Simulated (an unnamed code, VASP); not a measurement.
# One calculation of Pb, two programs

```
CELL_PARAMETERS angstrom
3.49324 0.00000 0.00000
-1.74662 3.02523 0.00000
0.00000 0.00000 5.65905
ATOMIC_POSITIONS crystal
Pb 0.33333 0.66667 0.25000
Pb 0.66667 0.33333 0.75000
```

Alike in both runs: task relaxation of cell and atoms; functional PBEsol; k mesh 14 × 14 × 8; occupations fermi-dirac, width 0.05 eV; no spin polarisation.

|  | VASP | unnamed code |
| --- | --- | --- |
| version | VASP 6.6.1 | unnamed code |
| potentials or method | VASP PAW PBE potentials, release 64 (Pb_d) | PAW with the unnamed code's default frozen-core files, scalar-relativistic |
| plane-wave cutoff (eV) | 500 | 420 |
| valence electrons in the cell | 28 | 28 |

The unnamed code gave:

```
relaxed volume (Å³/atom)                                                      : 29.80
relaxed length of the cell vector where the two differ most in proportion (Å) : 5.760
```

Question: What did VASP give for the same quantities?

Answer: Relaxed volume (Å³/atom): 29.76; relaxed length of the cell vector where the two differ most in proportion (Å): 5.757.

VASP's potentials were made for PBE, not for PBEsol.

Spin-orbit coupling is off throughout.

Cost of the runs:

- unnamed code: 32 s of wall time on 1 thread of an Arm Neoverse V2, started by `dft run input.yaml --threads 1 --pin off --max-ram 2048MiB --backend cpu --events-out ev --progress --plain --runs-dir out`.

Each run was timed once on a host shared with other jobs, which can slow it. The unnamed code's time covers its whole relaxation, of 6 steps. The unnamed code was a development build. These times show the scale of the cost.
